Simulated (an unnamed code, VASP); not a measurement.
**One calculation of AlAs, two programs**

Contents of INCAR:

```
SYSTEM = AlAs
PREC = Accurate
ENCUT = 450
EDIFF = 1E-7
ISMEAR = 0
SIGMA = 0.02
LREAL = .FALSE.
LASPH = .TRUE.
NELM = 120
ALGO = Normal
ISIF = 2
LWAVE = .FALSE.
LCHARG = .FALSE.
GGA = PS
IBRION = 2
NSW = 60
EDIFFG = -0.002
GGA_COMPAT = .FALSE.
NELMIN = 4
```

The input KPOINTS:

```
regular mesh
0
G
  8 8 8
  0 0 0
```

Contents of POSCAR:

```
AlAs
1.0
    0.0148393195      2.8508326925      2.8236353034
    2.8508326925      0.0148393195      2.8236353034
    2.8656720121      2.8656720121      0.0000000000
Al As
1 1
Direct
    0.0008685367      0.0008685367     -0.0008685367
    0.2491314633      0.2491314633      0.2508685367
```

Input for the unnamed code:

```yaml
crystal:
  lattice:
    - [0.0148393195, 2.8508326925, 2.8236353034]
    - [2.8508326925, 0.0148393195, 2.8236353034]
    - [2.8656720121, 2.8656720121, 0.0]
  atoms:
    - { symbol: Al, position: [0.0008685367, 0.0008685367, -0.0008685367] }
    - { symbol: As, position: [0.2491314633, 0.2491314633, 0.2508685367] }
basis:
  ecutwfc: 420
kpoints:
  mp_grid: { grid: [8, 8, 8] }
hamiltonian:
  xc: pbesol
scf:
  occupations: { method: gaussian, width: 0.02 }
output:
  forces: true
  stress: true
  eigenvalues: true
relax:
  adjacent_minimum: "off"
  f_tol: 0.002
  max_steps: 40
```

Change from the starting cell: strained cell.

Alike in both runs: task relaxation of the atoms; functional PBEsol; k mesh 8 × 8 × 8; occupations gaussian, width 0.02 eV; no spin polarisation.

```csv
,VASP,unnamed code
version,VASP 6.6.1,unnamed code
potentials or method,"VASP PAW PBE potentials, release 64 (Al, As), cutoff 450 eV","scalar-relativistic, plane waves, PAW"
valence electrons in the cell,8,18
```

|  | VASP | unnamed code | unnamed code less VASP |
| --- | --- | --- | --- |
| gap on the k mesh at the Fermi level, each at its own relaxed structure (eV) | 1.27 | 1.28 | +0.011 |

VASP's potentials were made for PBE, not for PBEsol. VASP's potentials hold 8 valence electrons a cell and the unnamed code's 18, so a difference there can come from the potentials and not from the codes. The unnamed code's warnings: stress scf threshold loose.

Time and hardware:

- unnamed code: 5.5 s of wall time on 4 threads of an Arm Neoverse N1, started by `dft run input.yaml --threads 4 --pin off --max-ram 8192MiB --backend cpu --events-out ev --progress --plain --runs-dir out`.

Each run was timed once on a host shared with other jobs, which can slow it. The unnamed code's time covers its whole relaxation, of 2 steps. The unnamed code was a development build. These times show the scale of the cost.
